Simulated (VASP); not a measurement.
# InGaSbP (Pmn2_1) in VASP: single point with PBE

Aim: the single point of InGaSbP with PBE.

Program: VASP 6.6.1. These are calculated values, not measurements. Logs are shortened: lines on timing, memory, paths and dates and some standing lists are left out, and cuts for length are marked.

## 1. The cell of the first run

The structure is orthorhombic, space group Pmn2_1 (No. 31). The conventional cell has a = 4.214 Å, b = 8.611 Å, c = 5.960 Å, α = 90.00°, β = 90.00°, γ = 90.00°. Ga (site symmetry m) has 1 P at 2.37 Å and 3 Sb at 2.63 to 2.66 Å within 3.1 Å. Sb (site symmetry m) has 3 Ga at 2.63 to 2.66 Å and 1 In at 2.83 Å within 3.5 Å. In (site symmetry m) has 3 P at 2.57 Å and 1 Sb at 2.83 Å within 3.4 Å. Within 3.1 Å of P (site symmetry m) lie 1 Ga at 2.37 Å and 3 In at 2.57 Å.

## 2. Single point, PBE

The input, INCAR:

```
  PREC = Accurate
  ENCUT = 400
  EDIFF = 1E-6
  ISMEAR = 0
  SIGMA = 0.03
  LREAL = False
  LASPH = True
  NELM = 120
  ALGO = Normal
  ISIF = 2
  LWAVE = False
  LCHARG = True
  GGA = PE
  LELF = True
  LVHAR = True
  NBANDS = 46
  GGA_COMPAT = False
```

The input, KPOINTS:

```
regular mesh
0
Gamma
  6 4 4
```

The input, POSCAR:

```
InGaSbP
1.0
    4.2143259656      0.0000000000      0.0000000000
    0.0000000000      5.9599569380      0.0000000000
    0.0000000000      0.0000000000      8.6114593026
Ga Sb In P
2 2 2 2
Direct
    0.0000000000     -0.0271434268     -0.0081365440
    0.5000000000      0.4728565732      0.2703483307
    0.5000000000      0.2347340401      0.0089851509
    0.0000000000      0.7347340401      0.2532266358
    0.0000000000      0.0233031219      0.5147517526
    0.5000000000      0.5233031219      0.7474600341
    0.5000000000      0.2691062648      0.5061416653
    0.0000000000      0.7691062648      0.7560701214
```

Potentials or basis: VASP PAW PBE potentials, release 64 (Ga_d, Sb, In_d, P).

On the command line:

```console
cat potpaw_PBE.64/Ga_d/POTCAR potpaw_PBE.64/Sb/POTCAR potpaw_PBE.64/In_d/POTCAR potpaw_PBE.64/P/POTCAR > POTCAR
mpirun -np 1 vasp_std > vasp.out
```

OUTCAR:

```text
PREC = Accurate
   ENCUT = 400
   EDIFF = 1E-6
   ISMEAR = 0
   LREAL = False
   LASPH = True
   NELM = 120
   ISIF = 2
   GGA = PE

 ion  position               nearest neighbor table
   1  0.000  0.973  0.992-   8 2.37   3 2.63   3 2.63   4 2.66
   2  0.500  0.473  0.270-   7 2.37   4 2.63   4 2.63   3 2.66
   3  0.500  0.235  0.009-   1 2.63   1 2.63   2 2.66   6 2.83
   4  0.000  0.735  0.253-   2 2.63   2 2.63   1 2.66   5 2.83
   5  0.000  0.023  0.515-   7 2.57   7 2.57   8 2.57   4 2.83
   6  0.500  0.523  0.747-   8 2.57   8 2.57   7 2.57   3 2.83
   7  0.500  0.269  0.506-   2 2.37   5 2.57   5 2.57   6 2.57
   8  0.000  0.769  0.756-   1 2.37   6 2.57   6 2.57   5 2.57

  LATTYP: Found a simple orthorhombic cell.
 ALAT       =     4.2143259656
 B/A-ratio  =     1.4142135627
 C/A-ratio  =     2.0433776060

  Lattice vectors:

 A1 = (   4.2143259656,   0.0000000000,   0.0000000000)
 A2 = (   0.0000000000,   5.9599569380,   0.0000000000)
 A3 = (   0.0000000000,   0.0000000000,   8.6114593026)

Analysis of symmetry for initial positions (statically):
=====================================================================
 Subroutine PRICEL returns:
 Original cell was already a primitive cell.

 Routine SETGRP: Setting up the symmetry group for a
 simple orthorhombic supercell.

 Subroutine GETGRP returns: Found  4 space group operations
 (whereof  2 operations were pure point group operations)
 out of a pool of  8 trial point group operations.

The static configuration has the point symmetry C_1h.
 The point group associated with its full space group is C_2v.

Analysis of symmetry for dynamics (positions and initial velocities):
=====================================================================
 Subroutine PRICEL returns:
 Original cell was already a primitive cell.

 Routine SETGRP: Setting up the symmetry group for a
 simple orthorhombic supercell.

 Subroutine GETGRP returns: Found  4 space group operations
 (whereof  2 operations were pure point group operations)
 out of a pool of  8 trial point group operations.

The dynamic configuration has the point symmetry C_1h.
 The point group associated with its full space group is C_2v.

 Subroutine INISYM returns: Found  4 space group operations
 (whereof  2 operations are pure point group operations),
[... 104 lines left out ...]
   LSORBIT =      F    spin-orbit coupling
   LASPH  =      T    aspherical Exc in radial PAW
   ENCUT  =  400.0 eV  29.40 Ry    5.42 a.u.   6.87  9.72 14.04*2*pi/ulx,y,z
   NELM   =    120;   NELMIN=  2; NELMDL= -5     # of ELM steps
   EDIFF  = 0.1E-05   stopping-criterion for ELM
   LREAL  =      F    real-space projection
[... 7 lines left out ...]
   TEBEG  =    0.0;   TEEND  =   0.0 temperature during run
   PSTRESS=    0.0 pullay stress
   NELECT =      72.0000    total number of electrons
   NUPDOWN=      -1.0000    fix difference up-down
   EMIN   =  10.00;   EMAX   =-10.00  energy-range for DOS
   EFERMI =   0.00;   METHOD = LEGACY
   ISMEAR =     0;   SIGMA  =   0.03  broadening in eV -4-tet -1-fermi 0-gaus
   EFERMI_NEDOS =   21; number of points for ismear=-14 and -15
   IALGO  =     38    algorithm
   IMIX   =      4    mixing-type and parameters
     AMIX     =   0.40;   BMIX     =  1.00
     AMIX_MAG =   1.60;   BMIX_MAG =  1.00
  volume/ion in A,a.u.               =      27.04       182.45
  Fermi-wavevector in a.u.,A,eV,Ry     =   1.134583  2.144051 17.514493  1.287279
  Thomas-Fermi vector in A             =   2.271287
   LORBIT       =      0    0 simple, 1 ext, 2 COOP (PROOUT), +10 PAW based schemes
   GGA     = PE    functional components
   LHFCALC =     F    Hartree Fock is set to
   AEXX    =    0.0000 exact exchange contribution
   IVDW    =     0    specifies the selected vdW correction
   LEPSILON=     F    determine dielectric tensor
   LRPA    =     F    only Hartree local field effects (RPA)
 non-spin polarized calculation
 Gauss-broadening in eV      SIGMA  =   0.03
  energy-cutoff  :      400.00
  volume of cell :      216.30
 maximum number of plane-waves:      3950
 NGX is ok and might be reduce to    28
   NGX = 13   NGY = 19   NGZ = 29

 number of electron      71.9999999 magnetization

 Free energy of the ion-electron system (eV)
  ---------------------------------------------------
  ext. energy  EPLUGINS =         0.00000000
  ---------------------------------------------------
  free energy    TOTEN  =       -31.51182687 eV

  energy without entropy =      -31.51174925  energy(sigma->0) =      -31.51178806

 E-fermi :   5.2811     XC(G=0):  -9.1650

 val. band max:        5.2436793884   @ k =   0.0000   0.0000   0.0000
 cond. band min:       5.3181632668   @ k =   0.0000   0.0000   0.0000
 fundamental gap:      0.0744838784
 Fermi energy:         5.2810918721

 k-point     1 :       0.0000    0.0000    0.0000
  band No.  band energies     occupation
      1      -9.8071      2.00000
      2      -9.7921      2.00000
      3      -9.7786      2.00000
      4      -9.7494      2.00000
      5      -9.7448      2.00000
      6      -9.7387      2.00000
[... 1165 lines left out ...]
     45       9.4697      0.00000
     46       9.4697      0.00000

 [... further k-points ...]

------------------------ aborting loop because EDIFF is reached ----------------------------------------

  FORCE on cell =-STRESS in cart. coord.  units (eV):
  Direction    XX          YY          ZZ          XY          YZ          ZX
  --------------------------------------------------------------------------------------
  -------------------------------------------------------------------------------------
  Total        3.9873767      3.0921844      1.0157416      0.0000000      0.0000000      0.0000000
  in kB       29.5358757     22.9048770      7.5239486      0.0000000      0.0000000      0.0000000
  external PRESSURE =      19.9882337 kB  Pullay stress =       0.0000000 kB

 VOLUME and BASIS-vectors are now :
 -----------------------------------------------------------------------------
  energy-cutoff  :      400.00
  volume of cell :      216.30
      direct lattice vectors                 reciprocal lattice vectors
     4.214325966  0.000000000  0.000000000     0.237285869  0.000000000  0.000000000
     0.000000000  5.959956938  0.000000000     0.000000000  0.167786447  0.000000000
     0.000000000  0.000000000  8.611459303     0.000000000  0.000000000  0.116124337

 POSITION                                       TOTAL-FORCE (eV/Angst)
 -----------------------------------------------------------------------------------
      0.00000      5.79818      8.54139         0.000000     -0.002284     -0.015552
      2.10716      2.81820      2.32809         0.000000     -0.002284      0.015552
      2.10716      1.39900      0.07738         0.000000      0.004052     -0.003818
      0.00000      4.37898      2.18065         0.000000      0.004052      0.003818
      0.00000      0.13889      4.43276         0.000000      0.004917     -0.010397
      2.10716      3.11886      6.43672         0.000000      0.004917      0.010397
      2.10716      1.60386      4.35862         0.000000     -0.006686      0.015246
      0.00000      4.58384      6.51087         0.000000     -0.006686     -0.015246
 -----------------------------------------------------------------------------------
    total drift:                                0.000000      0.000098     -0.000871

  FREE ENERGIE OF THE ION-ELECTRON SYSTEM (eV)
  ---------------------------------------------------
  free  energy   TOTEN  =       -31.5118268717 eV

  energy  without entropy=      -31.5117492460  energy(sigma->0) =      -31.51178806
```

OSZICAR:

```text
N       E                     dE             d eps       ncg     rms          rms(c)
DAV:   1     0.597789317218E+03    0.59779E+03   -0.27552E+04  3378   0.164E+03
DAV:   2     0.566129154384E+02   -0.54118E+03   -0.52507E+03  3536   0.453E+02
DAV:   3    -0.271479734419E+02   -0.83761E+02   -0.81598E+02  3776   0.173E+02
DAV:   4    -0.322938726758E+02   -0.51459E+01   -0.51099E+01  4276   0.423E+01
DAV:   5    -0.324555427171E+02   -0.16167E+00   -0.16155E+00  4802   0.804E+00    0.936E+00
DAV:   6    -0.315581635221E+02    0.89738E+00   -0.17101E+00  4628   0.121E+01    0.534E+00
DAV:   7    -0.315180883540E+02    0.40075E-01   -0.10831E+00  4606   0.434E+00    0.182E+00
DAV:   8    -0.315071644845E+02    0.10924E-01   -0.13565E-01  4420   0.294E+00    0.103E+00
DAV:   9    -0.315101601739E+02   -0.29957E-02   -0.22151E-02  3776   0.916E-01    0.452E-01
DAV:  10    -0.315112458596E+02   -0.10857E-02   -0.27882E-03  5064   0.337E-01    0.332E-01
DAV:  11    -0.315118699970E+02   -0.62414E-03   -0.11354E-03  4122   0.167E-01    0.174E-01
DAV:  12    -0.315118056701E+02    0.64327E-04   -0.21120E-04  4402   0.143E-01    0.274E-02
DAV:  13    -0.315118177076E+02   -0.12037E-04   -0.41975E-05  4230   0.306E-02    0.246E-02
DAV:  14    -0.315118261716E+02   -0.84641E-05   -0.17286E-05  3892   0.284E-02    0.126E-02
DAV:  15    -0.315118268717E+02   -0.70008E-06   -0.18691E-06  3406   0.926E-03
   1 F= -.31511827E+02 E0= -.31511788E+02  d E =-.776257E-04
```

stdout:

```text
POSCAR found type information on POSCAR GaSbInP
 POSCAR found :  4 types and       8 ions
 scaLAPACK will be used
 LDA part: xc-table for (Slater+PW92), standard interpolation
 POSCAR, INCAR and KPOINTS ok, starting setup
 FFT: planning ... GRIDC
 FFT: planning ... GRID_SOFT
 FFT: planning ... GRID
 WAVECAR not read
 entering main loop
```

Run time: 4.8 min. Hardware: 1 thread of Oxide Virtual Turin-like, shared host; peak memory 0.35 GiB.

What came out:

```yaml
Free_energy: -31.5118 eV
Pressure: 2.0 GPa
Largest_force: 0.017 eV/Å
Band_gap_on_the_k_mesh: 0.07 eV
```

Forces in eV/Å, atoms in the order of the input:
```
Ga   0.000 -0.002 -0.016
Ga   0.000 -0.002  0.016
Sb   0.000  0.004 -0.004
Sb   0.000  0.004  0.004
In   0.000  0.005 -0.010
In   0.000  0.005  0.010
P    0.000 -0.007  0.015
P    0.000 -0.007 -0.015
```

Caveat: semilocal functionals underestimate gaps, and a narrow one can read as zero; spin-orbit coupling is left out, which moves the levels of the heavy elements. A k mesh can miss the band edges.
